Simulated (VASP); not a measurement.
# SnCl (P3m1) in VASP: single point with PBEsol

Aim: the single point of SnCl with PBEsol.

Everything below comes from runs of VASP 6.6.1. Logs are shortened: lines on timing, memory, paths and dates and some standing lists are left out, and cuts for length are marked.

### Step 1. The cell of the first run

Symmetry: P3m1, No. 156, trigonal system. The conventional cell has a = 3.389 Å, b = 3.389 Å, c = 10.053 Å, α = 90.00°, β = 90.00°, γ = 120.00°. Within 3.4 Å of Sn (site symmetry 3m) lie 4 Cl at 2.52 to 3.19 Å and 6 Sn at 3.39 Å. Sn (site symmetry 3m) has 4 Cl at 2.69 to 3.17 Å and 6 Sn at 3.39 Å within 3.5 Å. Within 3.4 Å of Cl (site symmetry 3m) lie 4 Sn at 2.52 to 2.69 Å and 6 Cl at 3.39 Å. Cl (site symmetry 3m) has 4 Sn at 3.17 to 3.19 Å and 6 Cl at 3.39 Å within 4.2 Å.

### Step 2. Single point, PBEsol (strained and its atoms moved)

The input, INCAR:

```
ALGO = Normal ; EDIFF = 1E-6
ENCUT = 500 ; GGA = PS
GGA_COMPAT = F ; ISIF = 2
ISMEAR = 0 ; LASPH = T
LCHARG = F ; LREAL = F
LWAVE = F ; NBANDS = 29
NELM = 120 ; PREC = Accurate
SIGMA = 0.1
```

The input, KPOINTS:

```
k-points
0
Gamma
  12 12 4
```

The input, POSCAR:

```
SnCl
1.0
    3.3894365649      0.0000000000      0.0000000000
   -1.6947182825      2.9353381697      0.0000000000
    0.0000000000      0.0000000000     10.0530523898
Sn Cl
2 2
Direct
    0.3333333300      0.6666666700      0.2959423678
    0.6666666700      0.3333333300      0.8619869838
    0.3333333300      0.6666666700      0.0449612590
    0.6666666700      0.3333333300      0.5471113894
```

Potentials or basis: VASP PAW PBE potentials, release 64 (Sn_d, Cl).

Command:

```console
> cat potpaw_PBE.64/Sn_d/POTCAR potpaw_PBE.64/Cl/POTCAR > POTCAR
> mpirun -np 1 vasp_std > vasp.out
```

OUTCAR:

```text
EDIFF = 1E-6
   ENCUT = 500
   GGA = PS
   ISIF = 2
   ISMEAR = 0
   LASPH = T
   LREAL = F
   NELM = 120
   PREC = Accurate

 ion  position               nearest neighbor table
   1  0.333  0.667  0.296-   3 2.52   4 3.19   4 3.19   4 3.19
   2  0.667  0.333  0.862-   3 2.69   3 2.69   3 2.69   4 3.17
   3  0.333  0.667  0.045-   1 2.52   2 2.69   2 2.69   2 2.69
   4  0.667  0.333  0.547-   2 3.17   1 3.19   1 3.19   1 3.19

  LATTYP: Found a hexagonal cell.
 ALAT       =     3.3894365649
 C/A-ratio  =     2.9659951432

  Lattice vectors:

 A1 = (   3.3894365649,   0.0000000000,   0.0000000000)
 A2 = (  -1.6947182825,   2.9353381697,   0.0000000000)
 A3 = (   0.0000000000,   0.0000000000,  10.0530523898)

Analysis of symmetry for initial positions (statically):
=====================================================================
 Subroutine PRICEL returns:
 Original cell was already a primitive cell.

 Routine SETGRP: Setting up the symmetry group for a
 hexagonal supercell.

 Subroutine GETGRP returns: Found  6 space group operations
 (whereof  6 operations were pure point group operations)
 out of a pool of 24 trial point group operations.

The static configuration has the point symmetry C_3v.

Analysis of symmetry for dynamics (positions and initial velocities):
=====================================================================
 Subroutine PRICEL returns:
 Original cell was already a primitive cell.

 Routine SETGRP: Setting up the symmetry group for a
 hexagonal supercell.

 Subroutine GETGRP returns: Found  6 space group operations
 (whereof  6 operations were pure point group operations)
 out of a pool of 24 trial point group operations.

The dynamic configuration has the point symmetry C_3v.

 Subroutine INISYM returns: Found  6 space group operations
 (whereof  6 operations are pure point group operations),
 and found     1 'primitive' translations

----------------------------------------------------------------------------------------

                                     Primitive cell

  volume of cell :     100.0193

  direct lattice vectors                    reciprocal lattice vectors
     3.389436565  0.000000000  0.000000000     0.295034287  0.170338125  0.000000000
    -1.694718283  2.935338170  0.000000000     0.000000000  0.340676250  0.000000000
     0.000000000  0.000000000 10.053052390     0.000000000  0.000000000  0.099472276

  length of vectors
     3.389436565  3.389436565 10.053052390     0.340676250  0.340676250  0.099472276

  position of ions in fractional coordinates (direct lattice)
     0.333333330  0.666666670  0.295942368
     0.666666670  0.333333330  0.861986984
     0.333333330  0.666666670  0.044961259
     0.666666670  0.333333330  0.547111389

  ion indices of the primitive-cell ions
   primitive index   ion index
                 1           1
                 2           2
                 3           3
                 4           4

----------------------------------------------------------------------------------------

 KPOINTS: k-points

Automatic generation of k-mesh.
 Grid dimensions read from file:
 generate k-points for:   12   12    4

 Generating k-lattice:

  Cartesian coordinates                     Fractional coordinates (reciprocal lattice)
     0.024586191  0.014194844  0.000000000     0.083333333  0.000000000  0.000000000
     0.000000000  0.028389687  0.000000000     0.000000000  0.083333333  0.000000000
     0.000000000  0.000000000  0.024868069     0.000000000  0.000000000  0.250000000

  Length of vectors
     0.028389687  0.028389687  0.024868069

  Shift w.r.t. Gamma in fractional coordinates (k-lattice)
     0.000000000  0.000000000  0.000000000

 Subroutine IBZKPT returns following result:
 ===========================================

 Found     69 irreducible k-points:

 Following reciprocal coordinates:
            Coordinates               Weight
  0.000000  0.000000  0.000000      1.000000
  0.083333  0.000000  0.000000      6.000000
  0.166667  0.000000  0.000000      6.000000
  0.250000 -0.000000  0.000000      6.000000
  0.333333  0.000000  0.000000      6.000000
  0.416667 -0.000000  0.000000      6.000000
[... 16 lines left out ...]
  0.166667  0.000000  0.250000      6.000000
  0.000000  0.166667  0.250000      6.000000
 [... further k-points ...]
   k-points           NKPTS =     69   k-points in BZ     NKDIM =     69   number of bands    NBANDS=     29
   number of dos      NEDOS =    301   number of ions     NIONS =      4
   total plane-waves  NPLWV =  62720
   dimension x,y,z NGX =    28 NGY =   28 NGZ =   80
   dimension x,y,z NGXF=    56 NGYF=   56 NGZF=  160
   ions per type =               2   2
   NGX,Y,Z   is equivalent  to a cutoff of  13.73, 13.73, 13.23 a.u.
   NGXF,Y,Z  is equivalent  to a cutoff of  27.47, 27.47, 26.46 a.u.
 SYSTEM =  unknown system
   PREC   = accura    normal or accurate (medium, high low for compatibility)
   ISTART =      0    job   : 0-new  1-cont  2-samecut
   ICHARG =      2    charge: 1-file 2-atom 10-const
   ISPIN  =      1    spin polarized calculation?
   LNONCOLLINEAR =      F non collinear calculations
   LSORBIT =      F    spin-orbit coupling
   LASPH  =      T    aspherical Exc in radial PAW
   ENCUT  =  500.0 eV  36.75 Ry    6.06 a.u.   6.18  6.18 18.33*2*pi/ulx,y,z
   NELM   =    120;   NELMIN=  2; NELMDL= -5     # of ELM steps
   EDIFF  = 0.1E-05   stopping-criterion for ELM
   LREAL  =      F    real-space projection
   EDIFFG = 0.1E-04   stopping-criterion for IOM
   NSW    =      0    number of steps for IOM
   IBRION =     -1    ionic relax: 0-MD 1-quasi-New 2-CG
   NFREE  =      0    steps in history (QN), initial steepest desc. (CG)
   ISIF   =      2    stress and relaxation
   ISYM   =      2    0-nonsym 1-usesym 2-fastsym
   POTIM  = 0.5000    time-step for ionic-motion
   TEBEG  =    0.0;   TEEND  =   0.0 temperature during run
   PSTRESS=    0.0 pullay stress
   NELECT =      42.0000    total number of electrons
   NUPDOWN=      -1.0000    fix difference up-down
   EMIN   =  10.00;   EMAX   =-10.00  energy-range for DOS
   EFERMI =   0.00;   METHOD = LEGACY
   ISMEAR =     0;   SIGMA  =   0.10  broadening in eV -4-tet -1-fermi 0-gaus
   EFERMI_NEDOS =   21; number of points for ismear=-14 and -15
   IALGO  =     38    algorithm
   IMIX   =      4    mixing-type and parameters
     AMIX     =   0.40;   BMIX     =  1.00
     AMIX_MAG =   1.60;   BMIX_MAG =  1.00
  volume/ion in A,a.u.               =      25.00       168.74
  Fermi-wavevector in a.u.,A,eV,Ry     =   1.225924  2.316660 20.448041  1.502889
  Thomas-Fermi vector in A             =   2.360943
   LORBIT       =      0    0 simple, 1 ext, 2 COOP (PROOUT), +10 PAW based schemes
   GGA     = PS    functional components
   LHFCALC =     F    Hartree Fock is set to
   AEXX    =    0.0000 exact exchange contribution
   IVDW    =     0    specifies the selected vdW correction
   LEPSILON=     F    determine dielectric tensor
   LRPA    =     F    only Hartree local field effects (RPA)
 non-spin polarized calculation
 Gauss-broadening in eV      SIGMA  =   0.10
  energy-cutoff  :      500.00
  volume of cell :      100.02
 maximum number of plane-waves:      2562
 NGX is ok and might be reduce to    28
   NGX = 13   NGY = 13   NGZ = 37

 number of electron      42.0000005 magnetization

 Free energy of the ion-electron system (eV)
  ---------------------------------------------------
  ext. energy  EPLUGINS =         0.00000000
  ---------------------------------------------------
  free energy    TOTEN  =       -13.64796276 eV

  energy without entropy =      -13.63805924  energy(sigma->0) =      -13.64301100

 E-fermi :   5.4432     XC(G=0):  -9.8382

 val. band max:        5.4342922872   @ k =   0.3333   0.0000   0.5000
 cond. band min:       5.4500859904   @ k =   0.0000   0.0000   0.5000
 fundamental gap:      0.0157937031
 Fermi energy:         5.4432387058

 k-point     1 :       0.0000    0.0000    0.0000
  band No.  band energies     occupation
      1     -16.3272      2.00000
      2     -16.2398      2.00000
      3     -16.2398      2.00000
      4     -16.2193      2.00000
      5     -16.2193      2.00000
      6     -16.0647      2.00000
[... 21 lines left out ...]
     28      13.8636      0.00000
     29      15.0116      0.00000

 k-point     2 :       0.0833    0.0000    0.0000
  band No.  band energies     occupation
      1     -16.3219      2.00000
      2     -16.2449      2.00000
      3     -16.2335      2.00000
      4     -16.2243      2.00000
      5     -16.2176      2.00000
      6     -16.0591      2.00000
[... 21 lines left out ...]
     28      13.9260      0.00000
     29      14.3980      0.00000

 k-point     3 :       0.1667    0.0000    0.0000
  band No.  band energies     occupation
      1     -16.3100      2.00000
      2     -16.2621      2.00000
      3     -16.2318      2.00000
      4     -16.2298      2.00000
      5     -16.1996      2.00000
      6     -16.0455      2.00000
[... 21 lines left out ...]
     28      13.1394      0.00000
     29      14.4587      0.00000

 k-point     4 :       0.2500   -0.0000    0.0000
  band No.  band energies     occupation
      1     -16.3067      2.00000
      2     -16.2830      2.00000
      3     -16.2332      2.00000
      4     -16.2302      2.00000
      5     -16.1663      2.00000
      6     -16.0311      2.00000
[... 21 lines left out ...]
     28      13.0998      0.00000
     29      13.9014      0.00000

 k-point     5 :       0.3333    0.0000    0.0000
  band No.  band energies     occupation
      1     -16.3257      2.00000
      2     -16.2920      2.00000
      3     -16.2375      2.00000
      4     -16.2173      2.00000
      5     -16.1318      2.00000
      6     -16.0225      2.00000
[... 21 lines left out ...]
     28      12.6740      0.00000
     29      13.7061      0.00000
[... 510 lines left out ...]
     28      13.9981      0.00000
     29      14.2079      0.00000

 k-point    22 :       0.0000    0.0833    0.2500
  band No.  band energies     occupation
      1     -16.3218      2.00000
      2     -16.2449      2.00000
      3     -16.2336      2.00000
      4     -16.2243      2.00000
      5     -16.2176      2.00000
      6     -16.0591      2.00000
[... 21 lines left out ...]
     28      13.9122      0.00000
     29      14.3565      0.00000

 k-point    23 :       0.1667    0.0000    0.2500
  band No.  band energies     occupation
      1     -16.3100      2.00000
      2     -16.2621      2.00000
      3     -16.2318      2.00000
      4     -16.2298      2.00000
      5     -16.1996      2.00000
      6     -16.0455      2.00000
[... 21 lines left out ...]
     28      13.1228      0.00000
     29      14.1808      0.00000

 k-point    24 :       0.0000    0.1667    0.2500
  band No.  band energies     occupation
      1     -16.3100      2.00000
      2     -16.2621      2.00000
      3     -16.2318      2.00000
      4     -16.2298      2.00000
      5     -16.1996      2.00000
      6     -16.0455      2.00000
[... 21 lines left out ...]
     28      13.1153      0.00000
     29      14.4296      0.00000

 [... further k-points ...]
[... 5 lines left out ...]
  --------------------------------------------------------------------------------------
  -------------------------------------------------------------------------------------
  Total        0.9459266      0.9459266      3.8984060     -0.0000000      0.0000000     -0.0000000
  in kB       15.1525048     15.1525048     62.4473549     -0.0000000      0.0000000     -0.0000000
  external PRESSURE =      30.9174548 kB  Pullay stress =       0.0000000 kB

 VOLUME and BASIS-vectors are now :
 -----------------------------------------------------------------------------
  energy-cutoff  :      500.00
  volume of cell :      100.02
      direct lattice vectors                 reciprocal lattice vectors
     3.389436565  0.000000000  0.000000000     0.295034287  0.170338125  0.000000000
    -1.694718283  2.935338170  0.000000000     0.000000000  0.340676250  0.000000000
     0.000000000  0.000000000 10.053052390     0.000000000  0.000000000  0.099472276

 POSITION                                       TOTAL-FORCE (eV/Angst)
 -----------------------------------------------------------------------------------
     -0.00000      1.95689      2.97512        -0.000000      0.000000      2.683138
      1.69472      0.97845      8.66560        -0.000000      0.000000     -3.190667
     -0.00000      1.95689      0.45200         0.000000      0.000000      0.940664
      1.69472      0.97845      5.50014        -0.000000      0.000000     -0.433136
 -----------------------------------------------------------------------------------
    total drift:                                0.000000     -0.000000     -0.000340

  FREE ENERGIE OF THE ION-ELECTRON SYSTEM (eV)
  ---------------------------------------------------
  free  energy   TOTEN  =       -13.6479627591 eV

  energy  without entropy=      -13.6380592386  energy(sigma->0) =      -13.64301100
```

Wall time 4.8 min (1 thread of Intel Xeon 8481C, shared host); peak memory 0.33 GiB.

Results:

* Free energy: -13.6480 eV
* Pressure: 3.1 GPa
* Largest force: 3.191 eV/Å
* Band gap on the k mesh: zero (bands 21 and 22 overlap by 2.97 eV)

Forces in eV/Å, atoms in the order of the input:
```
Sn   0.000  0.000  2.683
Sn   0.000  0.000 -3.191
Cl   0.000  0.000  0.941
Cl   0.000  0.000 -0.433
```

Caveat: the cell differs from its parent crystal (strained and its atoms moved); the cell stands under pressure; the PAW data sets were made with another functional, which shifts forces and pressure a little; spin-orbit coupling is left out, which moves the levels of the heavy elements.
